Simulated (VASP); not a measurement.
# Al2Zn (P-3m1) in VASP: further runs

Al2Zn is run at these levels: LDA; tasks: single point.

All numbers are computed with VASP 6.6.1; they aren't measurements. Logs are shortened: lines on timing, memory, paths and dates and some standing lists are left out, and cuts for length are marked.

### Step 1. The cell of the first run

It takes space group P-3m1 (No. 164, trigonal). The conventional cell has a = 2.694 Å, b = 2.694 Å, c = 6.639 Å, α = 90.00°, β = 90.00°, γ = 120.00°. Within 3.5 Å of Al (site symmetry 3m) lie 3 Zn at 2.68 Å and 9 Al at 2.69 to 2.76 Å. Zn (site symmetry -3m) has 6 Al at 2.68 Å and 6 Zn at 2.69 Å within 3.5 Å.

### Step 2. Single point, LDA (13.91 Å³/atom)

Contents of INCAR:

```
ALGO = Fast
EDIFF = 1E-6
ENCUT = 520
ISIF = 2
ISMEAR = 0
LASPH = T
LCHARG = T
LELF = T
LREAL = F
LVHAR = T
LWAVE = F
NBANDS = 16
NELM = 80
PREC = Accurate
SIGMA = 0.15
```

Contents of KPOINTS:

```
k-points
0
Gamma
  18 18 8
```

Contents of POSCAR:

```
Al2Zn
1.0
    2.6939886704      0.0000000000      0.0000000000
   -1.3469943352      2.3330626261      0.0000000000
    0.0000000000      0.0000000000      6.6388827748
Al Zn
2 1
Direct
    0.3333333333      0.6666666667      0.3282219152
    0.6666666667      0.3333333333      0.6717780848
    0.0000000000      0.0000000000      0.0000000000
```

Potentials or basis: VASP PAW LDA potentials, release 64 (Al, Zn).

Started as:

```bash
> cat potpaw_LDA.64/Al/POTCAR potpaw_LDA.64/Zn/POTCAR > POTCAR
> mpirun -np 1 vasp_std > vasp.out
```

OUTCAR:

```text
EDIFF = 1E-6
   ENCUT = 520
   ISIF = 2
   ISMEAR = 0
   LASPH = T
   LREAL = F
   NELM = 80
   PREC = Accurate

 ion  position               nearest neighbor table
   1  0.333  0.667  0.328-   3 2.68   3 2.68   3 2.68   2 2.76   2 2.76   2 2.76
   2  0.667  0.333  0.672-   3 2.68   3 2.68   3 2.68   1 2.76   1 2.76   1 2.76
   3  0.000  0.000  0.000-   1 2.68   2 2.68   2 2.68   1 2.68   2 2.68   1 2.68

  LATTYP: Found a hexagonal cell.
 ALAT       =     2.6939886704
 C/A-ratio  =     2.4643321064

  Lattice vectors:

 A1 = (   2.6939886704,   0.0000000000,   0.0000000000)
 A2 = (  -1.3469943352,   2.3330626261,   0.0000000000)
 A3 = (   0.0000000000,   0.0000000000,   6.6388827748)

Analysis of symmetry for initial positions (statically):
=====================================================================
 Subroutine PRICEL returns:
 Original cell was already a primitive cell.

 Routine SETGRP: Setting up the symmetry group for a
 hexagonal supercell.

 Subroutine GETGRP returns: Found 12 space group operations
 (whereof 12 operations were pure point group operations)
 out of a pool of 24 trial point group operations.

The static configuration has the point symmetry D_3d.

Analysis of symmetry for dynamics (positions and initial velocities):
=====================================================================
 Subroutine PRICEL returns:
 Original cell was already a primitive cell.

 Routine SETGRP: Setting up the symmetry group for a
 hexagonal supercell.

 Subroutine GETGRP returns: Found 12 space group operations
 (whereof 12 operations were pure point group operations)
 out of a pool of 24 trial point group operations.

The dynamic configuration has the point symmetry D_3d.

 Subroutine INISYM returns: Found 12 space group operations
 (whereof 12 operations are pure point group operations),
 and found     1 'primitive' translations

----------------------------------------------------------------------------------------

                                     Primitive cell

  volume of cell :      41.7270

  direct lattice vectors                    reciprocal lattice vectors
     2.693988670  0.000000000  0.000000000     0.371196810  0.214310578  0.000000000
    -1.346994335  2.333062626  0.000000000     0.000000000  0.428621156  0.000000000
[... 81 lines left out ...]
   ISPIN  =      1    spin polarized calculation?
   LNONCOLLINEAR =      F non collinear calculations
   LSORBIT =      F    spin-orbit coupling
   LASPH  =      T    aspherical Exc in radial PAW
   ENCUT  =  520.0 eV  38.22 Ry    6.18 a.u.   5.01  5.01 12.34*2*pi/ulx,y,z
   NELM   =     80;   NELMIN=  2; NELMDL= -5     # of ELM steps
   EDIFF  = 0.1E-05   stopping-criterion for ELM
   LREAL  =      F    real-space projection
   EDIFFG = 0.1E-04   stopping-criterion for IOM
   NSW    =      0    number of steps for IOM
   IBRION =     -1    ionic relax: 0-MD 1-quasi-New 2-CG
   NFREE  =      0    steps in history (QN), initial steepest desc. (CG)
   ISIF   =      2    stress and relaxation
   ISYM   =      2    0-nonsym 1-usesym 2-fastsym
   POTIM  = 0.5000    time-step for ionic-motion
   TEBEG  =    0.0;   TEEND  =   0.0 temperature during run
   PSTRESS=    0.0 pullay stress
   NELECT =      18.0000    total number of electrons
   NUPDOWN=      -1.0000    fix difference up-down
   EMIN   =  10.00;   EMAX   =-10.00  energy-range for DOS
   EFERMI =   0.00;   METHOD = LEGACY
   ISMEAR =     0;   SIGMA  =   0.15  broadening in eV -4-tet -1-fermi 0-gaus
   EFERMI_NEDOS =   21; number of points for ismear=-14 and -15
   IALGO  =     68    algorithm
   IMIX   =      4    mixing-type and parameters
     AMIX     =   0.40;   BMIX     =  1.00
     AMIX_MAG =   1.60;   BMIX_MAG =  1.00
  volume/ion in A,a.u.               =      13.91        93.86
  Fermi-wavevector in a.u.,A,eV,Ry     =   1.236972  2.337539 20.818278  1.530100
  Thomas-Fermi vector in A             =   2.371559
   LORBIT       =      0    0 simple, 1 ext, 2 COOP (PROOUT), +10 PAW based schemes
   GGA     = CA    functional components
   LHFCALC =     F    Hartree Fock is set to
   AEXX    =    0.0000 exact exchange contribution
   IVDW    =     0    specifies the selected vdW correction
   LEPSILON=     F    determine dielectric tensor
   LRPA    =     F    only Hartree local field effects (RPA)
 non-spin polarized calculation
 RMM-DIIS sequential band-by-band and
 Gauss-broadening in eV      SIGMA  =   0.15
  energy-cutoff  :      520.00
  volume of cell :       41.73
 maximum number of plane-waves:      1149
   NGX =  9   NGY =  9   NGZ = 25

 number of electron      18.0000015 magnetization

 Free energy of the ion-electron system (eV)
  ---------------------------------------------------
  ext. energy  EPLUGINS =         0.00000000
  ---------------------------------------------------
  free energy    TOTEN  =       -10.10250595 eV

  energy without entropy =      -10.08980463  energy(sigma->0) =      -10.09615529

 E-fermi :   7.7632     XC(G=0): -11.4522

 val. band max:        7.7625690568   @ k =   0.3333   0.0000   0.1250
 cond. band min:       7.7634044244   @ k =   0.2778   0.2222   0.5000
 fundamental gap:      0.0008353677
 Fermi energy:         7.7631766217

 k-point     1 :       0.0000    0.0000    0.0000
  band No.  band energies     occupation
      1      -4.2983      2.00000
      2      -1.4180      2.00000
      3      -1.0341      2.00000
      4      -0.3686      2.00000
      5      -0.3686      2.00000
      6      -0.0506      2.00000
[... 433 lines left out ...]
      3      -0.3645      2.00000
      4      -0.1760      2.00000
      5       0.1596      2.00000
      6       1.6674      2.00000
[... 8 lines left out ...]
     15      15.2542      0.00000
     16      15.5070      0.00000

 [... further k-points ...]
[... 5 lines left out ...]
  --------------------------------------------------------------------------------------
  -------------------------------------------------------------------------------------
  Total        2.5927708      2.5927708      2.2153287     -0.0000000      0.0000000      0.0000000
  in kB       99.5537342     99.5537342     85.0612165     -0.0000000      0.0000000      0.0000000
  external PRESSURE =      94.7228949 kB  Pullay stress =       0.0000000 kB

 VOLUME and BASIS-vectors are now :
 -----------------------------------------------------------------------------
  energy-cutoff  :      520.00
  volume of cell :       41.73
      direct lattice vectors                 reciprocal lattice vectors
     2.693988670  0.000000000  0.000000000     0.371196810  0.214310578  0.000000000
    -1.346994335  2.333062626  0.000000000     0.000000000  0.428621156  0.000000000
     0.000000000  0.000000000  6.638882775     0.000000000  0.000000000  0.150627754

 POSITION                                       TOTAL-FORCE (eV/Angst)
 -----------------------------------------------------------------------------------
     -0.00000      1.55538      2.17903         0.000000     -0.000000      0.045943
      1.34699      0.77769      4.45986        -0.000000      0.000000     -0.045943
      0.00000      0.00000      0.00000        -0.000000      0.000000      0.000000
 -----------------------------------------------------------------------------------
    total drift:                               -0.000000      0.000000     -0.000000

  FREE ENERGIE OF THE ION-ELECTRON SYSTEM (eV)
  ---------------------------------------------------
  free  energy   TOTEN  =       -10.1025059507 eV

  energy  without entropy=      -10.0898046260  energy(sigma->0) =      -10.09615529
```

OSZICAR:

```text
N       E                     dE             d eps       ncg     rms          rms(c)
DAV:   1     0.578953858012E+02    0.57895E+02   -0.84532E+03  8536   0.129E+03
DAV:   2    -0.844886802994E+01   -0.66344E+02   -0.62522E+02  9272   0.226E+02
DAV:   3    -0.109263307907E+02   -0.24775E+01   -0.24573E+01 11176   0.429E+01
DAV:   4    -0.109501918535E+02   -0.23861E-01   -0.23858E-01  9992   0.394E+00
DAV:   5    -0.109505912193E+02   -0.39937E-03   -0.39936E-03 11336   0.546E-01    0.497E+00
RMM:   6    -0.102467248018E+02    0.70387E+00   -0.26531E+00 10451   0.169E+01    0.505E+00
RMM:   7    -0.101271187586E+02    0.11961E+00   -0.31991E-01 10425   0.733E+00    0.206E+00
RMM:   8    -0.101044965891E+02    0.22622E-01   -0.14377E-02 11047   0.123E+00    0.531E-01
RMM:   9    -0.101025195440E+02    0.19770E-02   -0.20791E-03 11275   0.340E-01    0.129E-01
RMM:  10    -0.101025335730E+02   -0.14029E-04   -0.32150E-04 11146   0.140E-01    0.805E-02
RMM:  11    -0.101025079424E+02    0.25631E-04   -0.82039E-05 11012   0.707E-02    0.143E-02
RMM:  12    -0.101025053046E+02    0.26378E-05   -0.27552E-05 10578   0.444E-02    0.215E-02
RMM:  13    -0.101025059507E+02   -0.64613E-06   -0.72549E-06 10476   0.219E-02
   1 F= -.10102506E+02 E0= -.10096155E+02  d E =-.127013E-01
```

stdout:

```text
POSCAR found type information on POSCAR AlZn
 POSCAR found :  2 types and       3 ions
 scaLAPACK will be used
 LDA part: xc-table for (Slater(with rela. corr.)+CA(PZ))
 , standard interpolation
 POSCAR, INCAR and KPOINTS ok, starting setup
 FFT: planning ... GRIDC
 FFT: planning ... GRID_SOFT
 FFT: planning ... GRID
 WAVECAR not read
 entering main loop
WARNING in EDDRMM: call to ZHEGV failed, returncode =   8  4     16
```

Run time: 66 s. Hardware: 1 thread of AMD EPYC 9R45 (Zen 5), shared host; peak memory 0.24 GiB.

What came out:

```yaml
Free_energy: -10.1025 eV
Pressure: 9.5 GPa
Largest_force: 0.046 eV/Å
Band_gap_on_the_k_mesh: zero (bands 9 and 10 overlap by 3.83 eV)
```

Forces in eV/Å, atoms in the order of the input:
```
Al   0.000  0.000  0.046
Al   0.000  0.000 -0.046
Zn   0.000  0.000  0.000
```

Caveat: the cell stands under pressure.

### Step 3. Single point, LDA (13.91 Å³/atom)

Contents of INCAR:

```
SYSTEM = Al2Zn
ALGO = Fast
EDIFF = 1E-6
ENCUT = 520
GGA = CA
ISIF = 2
ISMEAR = 0
LASPH = .TRUE.
LCHARG = .FALSE.
LREAL = .FALSE.
LWAVE = .FALSE.
NBANDS = 16
NELM = 80
PREC = Accurate
SIGMA = 0.15
```

Contents of KPOINTS:

```
k-points
0
G
  18 18 8
  0 0 0
```

Contents of POSCAR:

```
Al2Zn
1.0
    2.5354258030      0.0000000000      0.0000000000
   -1.2677129015      2.1957431548      0.0000000000
    0.0000000000      0.0000000000      7.4952257589
Al Zn
2 1
Direct
    0.3333333333      0.6666666667      0.3282219152
    0.6666666667      0.3333333333      0.6717780848
    0.0000000000      0.0000000000      0.0000000000
```

Potentials or basis: VASP PAW LDA potentials, release 64 (Al, Zn).

Started as:

```bash
> cat potpaw_LDA.64/Al/POTCAR potpaw_LDA.64/Zn/POTCAR > POTCAR
> mpirun -np 1 vasp_std > vasp.out
```

It took 68 s on 1 thread of AMD EPYC 9R45 (Zen 5), shared host; peak memory 0.25 GiB.

Results (log left out):

- Free energy: -9.7266 eV
- Pressure: 14.8 GPa
- Largest force: 0.073 eV/Å
- Band gap on the k mesh: zero (bands 9 and 10 overlap by 2.88 eV)

Forces on the atoms (eV/Å):
```
Al   0.000  0.000  0.073
Al   0.000  0.000 -0.073
Zn   0.000  0.000  0.000
```

Stress tensor (GPa, compression positive):
```
22.22  0.00  0.00
 0.00 22.22  0.00
 0.00  0.00 -0.11
```

Levels at points of the mesh, in eV from the Fermi level:
| k point | band 6 | band 7 | band 8 | band 9 | band 10 | band 11 | band 12 | band 13 |
| --- | --- | --- | --- | --- | --- | --- | --- | --- |
| (0.00, 0.00, 0.00) | -8.10 | -7.59 | -7.59 | -1.63 | -0.99 | 10.57 | 11.01 | 14.87 |
| (0.50, 0.00, 0.00) | -4.46 | -4.43 | -2.73 | -1.68 | -1.17 | -0.17 | 5.10 | 5.52 |
| (0.00, 0.00, 0.50) | -7.59 | -7.59 | -5.83 | -5.66 | 3.90 | 4.69 | 14.99 | 14.99 |
| (0.50, 0.00, 0.50) | -4.54 | -3.91 | -3.47 | -2.65 | 1.02 | 1.57 | 1.89 | 2.61 |

Caveat: the stress differs along the axes, from -0 to 22 GPa.

### Step 4. Single point, LDA (13.91 Å³/atom)

Contents of INCAR:

```
PREC = Accurate ; ENCUT = 520
EDIFF = 1E-7 ; ISMEAR = 0
SIGMA = 0.15 ; LREAL = F
LASPH = T ; NELM = 80
ALGO = Fast ; ISIF = 2
LWAVE = F ; LCHARG = F
NBANDS = 16
```

Contents of KPOINTS:

```
regular mesh
0
Gamma
  18 18 8
```

Contents of POSCAR:

```
Al2Zn
1.0
    2.8624696324      0.0000000000      0.0000000000
   -1.4312348162      2.4789714193      0.0000000000
    0.0000000000      0.0000000000      5.8803713659
Al Zn
2 1
Direct
    0.3333333333      0.6666666667      0.3282219152
    0.6666666667      0.3333333333      0.6717780848
    0.0000000000      0.0000000000      0.0000000000
```

Potentials or basis: VASP PAW LDA potentials, release 64 (Al, Zn).

Started as:

```bash
> cat potpaw_LDA.64/Al/POTCAR potpaw_LDA.64/Zn/POTCAR > POTCAR
> mpirun -np 1 vasp_std > vasp.out
```

OUTCAR:

```text
PREC = Accurate
   ENCUT = 520
   EDIFF = 1E-7
   ISMEAR = 0
   LREAL = F
   LASPH = T
   NELM = 80
   ISIF = 2

 ion  position               nearest neighbor table
   1  0.333  0.667  0.328-   3 2.54   3 2.54   3 2.54   2 2.61   2 2.61   2 2.61
   2  0.667  0.333  0.672-   3 2.54   3 2.54   3 2.54   1 2.61   1 2.61   1 2.61
   3  0.000  0.000  0.000-   1 2.54   2 2.54   2 2.54   1 2.54   2 2.54   1 2.54

  LATTYP: Found a hexagonal cell.
 ALAT       =     2.8624696324
 C/A-ratio  =     2.0543000000

  Lattice vectors:

 A1 = (   2.8624696324,   0.0000000000,   0.0000000000)
 A2 = (  -1.4312348162,   2.4789714193,   0.0000000000)
 A3 = (   0.0000000000,   0.0000000000,   5.8803713659)

Analysis of symmetry for initial positions (statically):
=====================================================================
 Subroutine PRICEL returns:
 Original cell was already a primitive cell.

 Routine SETGRP: Setting up the symmetry group for a
 hexagonal supercell.

 Subroutine GETGRP returns: Found 12 space group operations
 (whereof 12 operations were pure point group operations)
 out of a pool of 24 trial point group operations.

The static configuration has the point symmetry D_3d.

Analysis of symmetry for dynamics (positions and initial velocities):
[... 160 lines left out ...]

  energy without entropy =       -9.95765048  energy(sigma->0) =       -9.96291542

 E-fermi :   7.7829     XC(G=0): -11.4382

 val. band max:        7.7736513123   @ k =   0.3889   0.1667   0.1250
 cond. band min:       7.7874469857   @ k =  -0.1667  -0.4444   0.2500
 fundamental gap:      0.0137956734
 Fermi energy:         7.7828875581

 k-point     1 :       0.0000    0.0000    0.0000
  band No.  band energies     occupation
      1      -4.3025      2.00000
      2      -1.1368      2.00000
      3      -0.4889      2.00000
      4      -0.4889      2.00000
      5      -0.2627      2.00000
      6      -0.2627      2.00000
[... 433 lines left out ...]
      3      -0.6249      2.00000
      4      -0.4373      2.00000
      5      -0.0965      2.00000
      6       1.1276      2.00000
[... 8 lines left out ...]
     15      16.5866      0.00000
     16      17.5774      0.00000

 [... further k-points ...]
[... 5 lines left out ...]
  --------------------------------------------------------------------------------------
  -------------------------------------------------------------------------------------
  Total        2.4108410      2.4108410      4.7951570      0.0000000      0.0000000      0.0000000
  in kB       92.5682365     92.5682365    184.1180026      0.0000000      0.0000000      0.0000000
  external PRESSURE =     123.0848252 kB  Pullay stress =       0.0000000 kB

 VOLUME and BASIS-vectors are now :
 -----------------------------------------------------------------------------
  energy-cutoff  :      520.00
  volume of cell :       41.73
      direct lattice vectors                 reciprocal lattice vectors
     2.862469632  0.000000000  0.000000000     0.349348684  0.201696557  0.000000000
    -1.431234816  2.478971419  0.000000000     0.000000000  0.403393114  0.000000000
     0.000000000  0.000000000  5.880371366     0.000000000  0.000000000  0.170057287

 POSITION                                       TOTAL-FORCE (eV/Angst)
 -----------------------------------------------------------------------------------
     -0.00000      1.65265      1.93007        -0.000000     -0.000000     -0.169235
      1.43123      0.82632      3.95030         0.000000      0.000000      0.169235
      0.00000      0.00000      0.00000        -0.000000      0.000000      0.000000
 -----------------------------------------------------------------------------------
    total drift:                               -0.000000      0.000000      0.000000

  FREE ENERGIE OF THE ION-ELECTRON SYSTEM (eV)
  ---------------------------------------------------
  free  energy   TOTEN  =        -9.9681803695 eV

  energy  without entropy=       -9.9576504771  energy(sigma->0) =       -9.96291542
```

stdout:

```text
POSCAR found type information on POSCAR AlZn
 POSCAR found :  2 types and       3 ions
 scaLAPACK will be used
 LDA part: xc-table for (Slater(with rela. corr.)+CA(PZ))
 , standard interpolation
 POSCAR, INCAR and KPOINTS ok, starting setup
 FFT: planning ... GRIDC
 FFT: planning ... GRID_SOFT
 FFT: planning ... GRID
 WAVECAR not read
 entering main loop
WARNING in EDDRMM: call to ZHEGV failed, returncode =   6  3     13
WARNING in EDDRMM: call to ZHEGV failed, returncode =   6  3     16
WARNING in EDDRMM: call to ZHEGV failed, returncode =   8  4     15
```

Run time: 92 s. Hardware: 1 thread of AMD EPYC 9R45 (Zen 5), shared host; peak memory 0.25 GiB.

What came out:

```
Free energy            : -9.9682 eV
Pressure               : 12.3 GPa
Largest force          : 0.169 eV/Å
Band gap on the k mesh : zero (bands 9 and 10 overlap by 6.49 eV)
```

Forces on the atoms (eV/Å):
```
Al   0.000  0.000 -0.169
Al   0.000  0.000  0.169
Zn   0.000  0.000  0.000
```

Caveat: the stress differs along the axes, from 9 to 18 GPa.

### Step 5. The runs side by side

```tsv
cell	further INCAR settings	gap on the mesh (eV)	pressure (GPa)	largest force (eV/Å)
a = 2.694, b = 2.694, c = 6.639 Å, angles 90.0, 90.0, 120.0°, 3 atoms	ALGO = Fast; EDIFF = 1e-06; NBANDS = 16	none	9.5	0.05
a = 2.535, b = 2.535, c = 7.495 Å, angles 90.0, 90.0, 120.0°, 3 atoms	ALGO = Fast; EDIFF = 1e-06; NBANDS = 16	none	14.8	0.07
a = 2.862, b = 2.862, c = 5.880 Å, angles 90.0, 90.0, 120.0°, 3 atoms	ALGO = Fast; EDIFF = 1e-07; NBANDS = 16	none	12.3	0.17
```

Alike in all rows: task single point; level LDA; potentials or basis VASP PAW LDA potentials, release 64 (Al, Zn); no spin polarisation; k mesh 18 × 18 × 8; cutoff (eV) 520; smearing gaussian 0.15 eV.

Caveats: the cell stands under pressure (at least some runs); the stress differs along the axes, from -0 to 22 GPa (at least some runs); the stress differs along the axes, from 9 to 18 GPa (at least some runs).

Total energies depend on the potentials used, so only differences within one code and one set of settings carry meaning.
